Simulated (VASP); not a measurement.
# NbFeAs6 (R-3) in VASP: single point with PBE+U

Aim: the single point of NbFeAs6 with PBE+U.

Everything below comes from runs of VASP 6.6.1. Logs are shortened: lines on timing, memory, paths and dates and some standing lists are left out, and cuts for length are marked.

## (1) The cell of the first run

Symmetry: R-3, No. 148, trigonal system. The conventional cell has a = 6.348 Å, b = 6.348 Å, c = 16.647 Å, α = 90.00°, β = 90.00°, γ = 120.00°. Within 3.0 Å of As (site symmetry 1) lie 1 Nb at 2.25 Å and 1 Fe at 2.49 Å. Fe (site symmetry -3) has 6 As at 2.49 Å within 3.3 Å. Within 3.0 Å of Nb (site symmetry -3) lie 6 As at 2.25 Å.

## (2) Single point, PBE+U

INCAR

```
PREC = Accurate
ENCUT = 520
EDIFF = 1E-7
ISMEAR = -1
SIGMA = 0.1
LREAL = F
LASPH = T
NELM = 150
ALGO = Normal
ISIF = 2
LWAVE = F
LCHARG = F
LMAXMIX = 4
LDAU = T
LDAUTYPE = 2
LDAUL = -1 2 -1
LDAUU = 0 5.79 0
LDAUJ = 0 0 0
LDAUPRINT = 1
GGA = PE
NBANDS = 36
```

KPOINTS

```
regular mesh
0
Gamma
  6 6 6
```

POSCAR

```
NbFeAs6
1.0
    3.1739920000      5.4975110000      0.0000000000
   -3.1739920000      5.4975110000      0.0000000000
    0.0000000000     -3.6650070000      5.5489610000
As Fe Nb
6 1 1
Direct
    0.3557000000      0.1713000000      0.2649000000
    0.7379000000      0.3557000000      0.2649000000
    0.1713000000      0.7379000000      0.2649000000
    0.6443000000      0.8287000000      0.7351000000
    0.2621000000      0.6443000000      0.7351000000
    0.8287000000      0.2621000000      0.7351000000
    0.0000000000      0.0000000000      0.0000000000
    0.5000000000      0.5000000000      0.5000000000
```

Potentials or basis: VASP PAW PBE potentials, release 64 (As, Fe, Nb_sv).

Command:

```bash
cat potpaw_PBE.64/As/POTCAR potpaw_PBE.64/Fe/POTCAR potpaw_PBE.64/Nb_sv/POTCAR > POTCAR
mpirun -np 1 vasp_std > vasp.out
```

OUTCAR:

```text
PREC = Accurate
   ENCUT = 520
   EDIFF = 1E-7
   ISMEAR = -1
   LREAL = F
   LASPH = T
   NELM = 150
   ISIF = 2
   GGA = PE

 ion  position               nearest neighbor table
   1  0.356  0.171  0.265-   8 2.25   7 2.49
   2  0.738  0.356  0.265-   8 2.25   7 2.49
   3  0.171  0.738  0.265-   8 2.25   7 2.49
   4  0.644  0.829  0.735-   8 2.25   7 2.49
   5  0.262  0.644  0.735-   8 2.25   7 2.49
   6  0.829  0.262  0.735-   8 2.25   7 2.49
   7  0.000  0.000  0.000-   1 2.49   4 2.49   3 2.49   6 2.49   5 2.49   2 2.49
   8  0.500  0.500  0.500-   1 2.25   4 2.25   2 2.25   5 2.25   3 2.25   6 2.25

  LATTYP: Found a trigonal (rhomboedric) cell.
 ALAT       =     6.6500574663
 COS(alpha) =     0.5443925104

  Lattice vectors:

 A1 = (   3.1739920000,   1.8325040000,   5.5489610000)
 A2 = (  -3.1739920000,   1.8325040000,   5.5489610000)
 A3 = (   0.0000000000,  -3.6650070000,   5.5489610000)

Analysis of symmetry for initial positions (statically):
=====================================================================
 Subroutine PRICEL returns:
 Original cell was already a primitive cell.

 Routine SETGRP: Setting up the symmetry group for a
 trigonal (rhombohedral) supercell.

 Subroutine GETGRP returns: Found  6 space group operations
 (whereof  6 operations were pure point group operations)
 out of a pool of 12 trial point group operations.

The static configuration has the point symmetry S_6 .

Analysis of symmetry for dynamics (positions and initial velocities):
=====================================================================
 Subroutine PRICEL returns:
 Original cell was already a primitive cell.

 Routine SETGRP: Setting up the symmetry group for a
 trigonal (rhombohedral) supercell.

 Subroutine GETGRP returns: Found  6 space group operations
 (whereof  6 operations were pure point group operations)
 out of a pool of 12 trial point group operations.

The dynamic configuration has the point symmetry S_6 .

 Subroutine INISYM returns: Found  6 space group operations
 (whereof  6 operations are pure point group operations),
 and found     1 'primitive' translations

----------------------------------------------------------------------------------------

                                     Primitive cell

  volume of cell :     193.6483

  direct lattice vectors                    reciprocal lattice vectors
     3.173992000  5.497511000  0.000000000     0.157530328  0.090950250  0.060071300
    -3.173992000  5.497511000  0.000000000    -0.157530328  0.090950250  0.060071300
     0.000000000 -3.665007000  5.548961000     0.000000000  0.000000000  0.180213918

  length of vectors
     6.347980184  6.347980184  6.650055976     0.191562818  0.191562818  0.180213918

  position of ions in fractional coordinates (direct lattice)
     0.355700000  0.171300000  0.264900000
     0.737900000  0.355700000  0.264900000
     0.171300000  0.737900000  0.264900000
     0.644300000  0.828700000  0.735100000
     0.262100000  0.644300000  0.735100000
     0.828700000  0.262100000  0.735100000
     0.000000000  0.000000000  0.000000000
     0.500000000  0.500000000  0.500000000

  ion indices of the primitive-cell ions
   primitive index   ion index
                 1           1
                 2           2
                 3           3
                 4           4
                 5           5
                 6           6
                 7           7
                 8           8

----------------------------------------------------------------------------------------

 KPOINTS: regular mesh

Automatic generation of k-mesh.
 Grid dimensions read from file:
 generate k-points for:    6    6    6

 Generating k-lattice:

  Cartesian coordinates                     Fractional coordinates (reciprocal lattice)
     0.026255055  0.015158375  0.010011883     0.166666667  0.000000000 -0.000000000
    -0.026255055  0.015158375  0.010011883     0.000000000  0.166666667 -0.000000000
     0.000000000  0.000000000  0.030035653     0.000000000  0.000000000  0.166666667

  Length of vectors
     0.031927136  0.031927136  0.030035653

  Shift w.r.t. Gamma in fractional coordinates (k-lattice)
     0.000000000  0.000000000  0.000000000

 Subroutine IBZKPT returns following result:
 ===========================================

 Found     40 irreducible k-points:

 Following reciprocal coordinates:
            Coordinates               Weight
  0.000000  0.000000  0.000000      1.000000
  0.166667 -0.000000  0.000000      6.000000
  0.333333 -0.000000  0.000000      6.000000
  0.500000 -0.000000  0.000000      3.000000
  0.166667  0.166667  0.000000      6.000000
  0.333333  0.166667  0.000000      6.000000
[... 16 lines left out ...]
  0.166667  0.166667  0.166667      6.000000
  0.333333  0.166667  0.166667      6.000000
 [... further k-points ...]
   k-points           NKPTS =     40   k-points in BZ     NKDIM =     40   number of bands    NBANDS=     36
   number of dos      NEDOS =    301   number of ions     NIONS =      8
   total plane-waves  NPLWV = 115200
   dimension x,y,z NGX =    48 NGY =   48 NGZ =   50
   dimension x,y,z NGXF=    96 NGYF=   96 NGZF=  100
   ions per type =               6   1   1
   NGX,Y,Z   is equivalent  to a cutoff of  12.57, 12.57, 12.50 a.u.
   NGXF,Y,Z  is equivalent  to a cutoff of  25.14, 25.14, 25.00 a.u.
 SYSTEM =  unknown system
   PREC   = accura    normal or accurate (medium, high low for compatibility)
   ISTART =      0    job   : 0-new  1-cont  2-samecut
   ICHARG =      2    charge: 1-file 2-atom 10-const
   ISPIN  =      1    spin polarized calculation?
   LNONCOLLINEAR =      F non collinear calculations
   LSORBIT =      F    spin-orbit coupling
   LASPH  =      T    aspherical Exc in radial PAW
   ENCUT  =  520.0 eV  38.22 Ry    6.18 a.u.  11.80 11.80 12.36*2*pi/ulx,y,z
   NELM   =    150;   NELMIN=  2; NELMDL= -5     # of ELM steps
   EDIFF  = 0.1E-06   stopping-criterion for ELM
   LREAL  =      F    real-space projection
   EDIFFG = 0.1E-05   stopping-criterion for IOM
   NSW    =      0    number of steps for IOM
   IBRION =     -1    ionic relax: 0-MD 1-quasi-New 2-CG
   NFREE  =      0    steps in history (QN), initial steepest desc. (CG)
   ISIF   =      2    stress and relaxation
   ISYM   =      2    0-nonsym 1-usesym 2-fastsym
   POTIM  = 0.5000    time-step for ionic-motion
   TEBEG  =    0.0;   TEEND  =   0.0 temperature during run
   PSTRESS=    0.0 pullay stress
   NELECT =      51.0000    total number of electrons
   NUPDOWN=      -1.0000    fix difference up-down
   EMIN   =  10.00;   EMAX   =-10.00  energy-range for DOS
   EFERMI =   0.00;   METHOD = LEGACY
   ISMEAR =    -1;   SIGMA  =   0.10  broadening in eV -4-tet -1-fermi 0-gaus
   EFERMI_NEDOS =   21; number of points for ismear=-14 and -15
   IALGO  =     38    algorithm
   IMIX   =      4    mixing-type and parameters
     AMIX     =   0.40;   BMIX     =  1.00
     AMIX_MAG =   1.60;   BMIX_MAG =  1.00
  volume/ion in A,a.u.               =      24.21       163.35
  Fermi-wavevector in a.u.,A,eV,Ry     =   1.049366  1.983014 14.982316  1.101169
  Thomas-Fermi vector in A             =   2.184326
   LORBIT       =      0    0 simple, 1 ext, 2 COOP (PROOUT), +10 PAW based schemes
 LDA+U is selected, type is set to LDAUTYPE =  2
   angular momentum for each species LDAUL =    -1    2   -1
   U (eV)           for each species LDAUU =   0.0  5.8  0.0
   J (eV)           for each species LDAUJ =   0.0  0.0  0.0
   GGA     = PE    functional components
   LHFCALC =     F    Hartree Fock is set to
   AEXX    =    0.0000 exact exchange contribution
   IVDW    =     0    specifies the selected vdW correction
   LEPSILON=     F    determine dielectric tensor
   LRPA    =     F    only Hartree local field effects (RPA)
 non-spin polarized calculation
  energy-cutoff  :      520.00
  volume of cell :      193.65
 maximum number of plane-waves:      5247
   NGX = 23   NGY = 23   NGZ = 25

atom =   7  type =  2  l = 2

 onsite density matrix

spin component  1

  0.6921 -0.2323  0.0000  0.1780  0.0000
 -0.2323  0.4735 -0.0000  0.0000  0.1780
  0.0000 -0.0000  0.9014 -0.0000 -0.0000
  0.1780  0.0000 -0.0000  0.4735  0.2323
  0.0000  0.1780 -0.0000  0.2323  0.6921

spin component  2

  0.6921 -0.2323  0.0000  0.1780  0.0000
 -0.2323  0.4735 -0.0000  0.0000  0.1780
  0.0000 -0.0000  0.9014 -0.0000 -0.0000
  0.1780  0.0000 -0.0000  0.4735  0.2323
  0.0000  0.1780 -0.0000  0.2323  0.6921

 occupancies and eigenvectors

  o =  0.2704  v = -0.4674 -0.8207  0.0000  0.0361  0.3266  0.0000  0.0000  0.0000  0.0000  0.0000      0.0000  0.0000  0.0000  0.0000  0.0000  0.0000  0.0000  0.0000  0.0000  0.0000
  o =  0.2704  v =  0.0000  0.0000  0.0000  0.0000  0.0000 -0.4674 -0.8207  0.0000  0.0361  0.3266      0.0000  0.0000  0.0000  0.0000  0.0000  0.0000  0.0000  0.0000  0.0000  0.0000
  o =  0.2704  v =  0.3266 -0.0361  0.0000 -0.8207  0.4674  0.0000  0.0000  0.0000  0.0000  0.0000      0.0000  0.0000  0.0000  0.0000  0.0000  0.0000  0.0000  0.0000  0.0000  0.0000
  o =  0.2704  v =  0.0000  0.0000  0.0000  0.0000  0.0000  0.3266 -0.0361  0.0000 -0.8207  0.4674      0.0000  0.0000  0.0000  0.0000  0.0000  0.0000  0.0000  0.0000  0.0000  0.0000
  o =  0.8952  v =  0.6126 -0.5686 -0.0001 -0.0429 -0.5473  0.0000  0.0000  0.0000  0.0000  0.0000      0.0000  0.0000  0.0000  0.0000  0.0000  0.0000  0.0000  0.0000  0.0000  0.0000
  o =  0.8952  v =  0.0000  0.0000  0.0000  0.0000  0.0000  0.6126 -0.5686 -0.0001 -0.0429 -0.5473      0.0000  0.0000  0.0000  0.0000  0.0000  0.0000  0.0000  0.0000  0.0000  0.0000
  o =  0.8952  v =  0.0000  0.0000  0.0000  0.0000  0.0000  0.5473 -0.0429  0.0001  0.5686  0.6126      0.0000  0.0000  0.0000  0.0000  0.0000  0.0000  0.0000  0.0000  0.0000  0.0000
  o =  0.8952  v =  0.5473 -0.0429  0.0001  0.5686  0.6126  0.0000  0.0000  0.0000  0.0000  0.0000      0.0000  0.0000  0.0000  0.0000  0.0000  0.0000  0.0000  0.0000  0.0000  0.0000
  o =  0.9014  v =  0.0000  0.0000  0.0000  0.0000  0.0000 -0.0000 -0.0000  1.0000 -0.0000 -0.0001      0.0000  0.0000  0.0000  0.0000  0.0000  0.0000  0.0000  0.0000  0.0000  0.0000
  o =  0.9014  v = -0.0000 -0.0000  1.0000 -0.0000 -0.0001  0.0000  0.0000  0.0000  0.0000  0.0000      0.0000  0.0000  0.0000  0.0000  0.0000  0.0000  0.0000  0.0000  0.0000  0.0000

 number of electron      51.0000000 magnetization

 Free energy of the ion-electron system (eV)
  ---------------------------------------------------
  ext. energy  EPLUGINS =         0.00000000
  ---------------------------------------------------
  free energy    TOTEN  =       -33.61046620 eV

  energy without entropy =      -33.45703021  energy(sigma->0) =      -33.53374821

 E-fermi :   3.7960     XC(G=0):  -9.3268

 val. band max:        3.7908980538   @ k =  -0.3333   0.1667  -0.0000
 cond. band min:       3.8051789767   @ k =   0.3333   0.1667   0.1667
 fundamental gap:      0.0142809229
 Fermi energy:         3.7959820085

 k-point     1 :       0.0000    0.0000    0.0000
  band No.  band energies     occupation
      1     -50.7995      2.00000
      2     -27.3121      2.00000
      3     -27.3120      2.00000
      4     -27.3021      2.00000
      5      -8.8128      2.00000
      6      -6.4971      2.00000
[... 28 lines left out ...]
     35       6.7813      0.00000
     36       6.7813      0.00000

 k-point     2 :       0.1667   -0.0000    0.0000
  band No.  band energies     occupation
      1     -50.7995      2.00000
      2     -27.3121      2.00000
      3     -27.3121      2.00000
      4     -27.3021      2.00000
      5      -8.7033      2.00000
      6      -6.5943      2.00000
[... 28 lines left out ...]
     35       6.8335      0.00000
     36       6.9599      0.00000
[... 817 lines left out ...]
     35       6.9376      0.00000
     36       7.0799      0.00000

 k-point    24 :       0.3333    0.1667    0.1667
  band No.  band energies     occupation
      1     -50.7995      2.00000
      2     -27.3122      2.00000
      3     -27.3121      2.00000
      4     -27.3022      2.00000
      5      -8.2323      2.00000
      6      -7.1881      2.00000
[... 28 lines left out ...]
     35       6.8119      0.00000
     36       7.2033      0.00000

 [... further k-points ...]

------------------------ aborting loop because EDIFF is reached ----------------------------------------

  FORCE on cell =-STRESS in cart. coord.  units (eV):
  Direction    XX          YY          ZZ          XY          YZ          ZX
  --------------------------------------------------------------------------------------
  -------------------------------------------------------------------------------------
  Total       16.4004747     16.4004484     16.1952690     -0.0001055      0.0000010      0.0000000
  in kB      135.6917360    135.6915184    133.9939361     -0.0008728      0.0000080      0.0000000
  external PRESSURE =     135.1257301 kB  Pullay stress =       0.0000000 kB

 VOLUME and BASIS-vectors are now :
 -----------------------------------------------------------------------------
  energy-cutoff  :      520.00
  volume of cell :      193.65
      direct lattice vectors                 reciprocal lattice vectors
     3.173992000  5.497511000  0.000000000     0.157530328  0.090950250  0.060071300
    -3.173992000  5.497511000  0.000000000    -0.157530328  0.090950250  0.060071300
     0.000000000 -3.665007000  5.548961000     0.000000000  0.000000000  0.180213918

 POSITION                                       TOTAL-FORCE (eV/Angst)
 -----------------------------------------------------------------------------------
      0.58528      1.92633      1.46992         0.948493     -3.867776     -3.033451
      1.21310      5.04122      1.46992         2.875348      2.755306     -3.033451
     -1.79838      4.02748      1.46992        -3.823841      1.112470     -3.033451
     -0.58528      5.40369      4.07904        -0.948493      3.867776      3.033451
     -1.21310      2.28880      4.07904        -2.875348     -2.755306      3.033451
      1.79838      3.30254      4.07904         3.823841     -1.112470      3.033451
      0.00000      0.00000      0.00000         0.000000     -0.000000      0.000000
      0.00000      3.66501      2.77448        -0.000000     -0.000000      0.000000
 -----------------------------------------------------------------------------------
    total drift:                                0.000000     -0.000000      0.000000

  FREE ENERGIE OF THE ION-ELECTRON SYSTEM (eV)
  ---------------------------------------------------
  free  energy   TOTEN  =       -33.6104662001 eV

  energy  without entropy=      -33.4570302142  energy(sigma->0) =      -33.53374821
```

It took 15 min on 1 thread of Intel Xeon 8481C, shared host; peak memory 0.5 GiB.

Results:

| Quantity | Value |
| --- | --- |
| Free energy | -33.6105 eV |
| Pressure | 13.5 GPa |
| Largest force | 5.006 eV/Å |
| Band gap on the k mesh | zero (an odd number of electrons rules out a gap without spin polarisation) |

Forces on the atoms (eV/Å):
```
As   0.948 -3.868 -3.033
As   2.875  2.755 -3.033
As  -3.824  1.112 -3.033
As  -0.948  3.868  3.033
As  -2.875 -2.755  3.033
As   3.824 -1.112  3.033
Fe   0.000  0.000  0.000
Nb   0.000  0.000  0.000
```

Levels at points of the mesh, in eV from the Fermi level:
```
           k point  band 23  band 24  band 25  band 26  band 27  band 28  band 29  band 30
(0.00, 0.00, 0.00)    -0.89     0.25     0.40     0.40     0.86     0.86     1.45     1.48
(0.50, 0.00, 0.00)    -1.08    -0.82    -0.47     0.66     0.67     0.70     1.07     1.07
(0.50, 0.50, 0.00)    -1.51    -1.08    -0.68    -0.52     0.48     0.65     0.98     1.22
(0.00, 0.00, 0.50)    -0.81    -0.70    -0.70    -0.03     0.54     0.84     0.84     0.93
```

Eigenvalues of the final occupation matrices:
```tsv
site	spin	trace	eigenvalues
site 7 d	1	3.23	0.27 0.27 0.90 0.90 0.90
site 7 d	2	3.23	0.27 0.27 0.90 0.90 0.90
```

Caveat: the cell stands under pressure; an odd number of electrons without spin polarisation forces a metal; a magnetic or distorted state may lie lower; the run has no spin polarisation; U without spin polarisation on a metal has little footing; the U is typed as a test and isn't derived for this compound. Spin polarisation is off, so any magnetic state and its effect on volume and gap are missing.
